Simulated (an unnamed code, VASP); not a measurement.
Ta18N18O: VASP beside the unnamed code

```xyz
37
Lattice="7.7675 4.4846 0.0000 -7.7675 4.4846 0.0000 0.0000 0.0000 5.7918" Properties=species:S:1:pos:R:3 pbc="T T T"
Ta   -0.0286   -0.0474   -0.0489
Ta   -2.5909    4.4836   -0.0060
Ta    2.6010    4.5073   -0.0113
Ta   -5.1765    2.9993    1.4433
Ta   -0.0179    3.0408    1.4433
Ta    5.1821    2.9864    1.4433
Ta   -2.5836    1.5023    1.4433
Ta    2.6406    1.5059    1.4433
Ta   -0.0067    5.9821    1.4433
Ta   -0.0286   -0.0474    2.9354
Ta   -2.5910    4.4836    2.8926
Ta    2.6010    4.5073    2.8979
Ta   -5.1702    2.9766    4.3391
Ta    0.0030    2.9914    4.3392
Ta    5.1778    2.9906    4.3392
Ta   -2.6064    1.4965    4.3392
Ta    2.5874    1.4993    4.3391
Ta   -0.0009    5.9805    4.3392
N    -5.7036    4.4511   -0.0478
N    -0.5520    4.4886   -0.0128
N     4.6361    4.4841   -0.0030
N    -3.6105    2.7177    0.0029
N     1.5968    2.7679   -0.0184
N    -1.0379    7.1736   -0.0056
N    -1.0627    1.7718   -0.0478
N    -3.6061    6.2518   -0.0129
N     1.5634    6.2581   -0.0030
N    -5.7036    4.4512    2.9344
N    -0.5521    4.4886    2.8995
N     4.6361    4.4841    2.8896
N    -3.6105    2.7176    2.8836
N     1.5968    2.7679    2.9050
N    -1.0379    7.1736    2.8922
N    -1.0627    1.7718    2.9344
N    -3.6060    6.2518    2.8995
N     1.5634    6.2581    2.8895
O     0.6470    1.1226    1.4433
```

Alike in both runs: functional PBEsol; k mesh 2 × 2 × 3; occupations methfessel-paxton of order 1, width 0.1 eV; no spin polarisation.

The unnamed code relaxed the structure, and its values are those at the end. VASP's run is a single point on that final structure, the one shown.

```csv
,VASP,unnamed code
version,VASP 6.6.1,unnamed code
potentials or method,"VASP PAW PBE potentials, release 64 (Ta_pv, N, O)",plane-wave PAW DFT
plane-wave cutoff (eV),520,420
valence electrons in the cell,294,330
```

The unnamed code gave:

```
rms of the force components (eV/Å) : 0.001
```

Q: Estimate VASP's values.

A: rms of the force components (eV/Å): 0.014.

VASP's potentials were made for PBE, not for PBEsol, and the unnamed code warns of the same on its side. VASP's potentials hold 294 valence electrons a cell and the unnamed code's 330, so a difference there can come from the potentials and not from the codes.

Neither program's run includes spin-orbit coupling.

Time and hardware:

- unnamed code: 11 s of wall time on 8 threads of an AMD EPYC 9R45 (Zen 5), started by `dft run input.yaml --threads 8 --pin off --max-ram 18841MiB --backend cpu --events-out ev --progress --plain --runs-dir out`.

Each time is that of a single run on a host shared with other jobs, which can slow it. The unnamed code's time covers its whole relaxation, of 5 steps. The unnamed code was a development build.
